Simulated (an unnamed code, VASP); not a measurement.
**Two plane-wave programs on KMgF3**

```
K Mg F
1.0
     3.98024    0.00000    0.00000
     0.00000    3.98024    0.00000
     0.00000    0.00000    3.96034
K Mg F
1 1 3
Direct
  0.00000 0.00000 0.00000
  0.50000 0.50000 0.50000
  0.50000 0.50000 0.00000
  0.50000 0.00000 0.50000
  0.00000 0.50000 0.50000
```

Change from the starting cell: uniaxial_z strain -0.5%.

Alike in both runs: task single point; functional HSE06; k mesh 4 × 4 × 4; no spin polarisation.

|  | VASP | unnamed code |
| --- | --- | --- |
| version | VASP 6.6.1 | unnamed code |
| potentials or method | VASP PAW PBE potentials, release 64 (K_sv, Mg, F) | plane waves, PAW |
| plane-wave cutoff (eV) | 520 | 420 |
| occupations | gaussian, width 0.01 eV | fixed |
| valence electrons in the cell | 32 | 40 |

|  | VASP | unnamed code | unnamed code less VASP |
| --- | --- | --- | --- |
| gap on the k mesh at the Fermi level (eV) | 9.61 | 9.65 | +0.043 |
| pressure (GPa) | 1.7 | 1.8 | +0.13 |
| traceless stress, the component that is largest in VASP (GPa) | 0.36 | 0.35 | -0.007 |

VASP's potentials hold 32 valence electrons a cell and the unnamed code's 40, so a difference there can come from the potentials and not from the codes. The unnamed code's warnings: stress exchange threshold loose, stress scf threshold loose.

Time and hardware:

|  | VASP | unnamed code |
| --- | --- | --- |
| wall time | not given | 34 s |
| run on | 1 core | 2 threads |
| processor | AMD EPYC 9R14 (Zen 4) | not recorded |
| launch command | `mpirun -np 1 vasp_std > vasp.out` | `dft run input.yaml --threads 2 --pin off --max-ram 2211MiB --backend cpu --events-out ev --progress --plain --runs-dir out` |

Each run was timed once on a host shared with other jobs, which can slow it. A run may also have computed things that aren't shown. The unnamed code was a development build. These times show the scale of the cost.
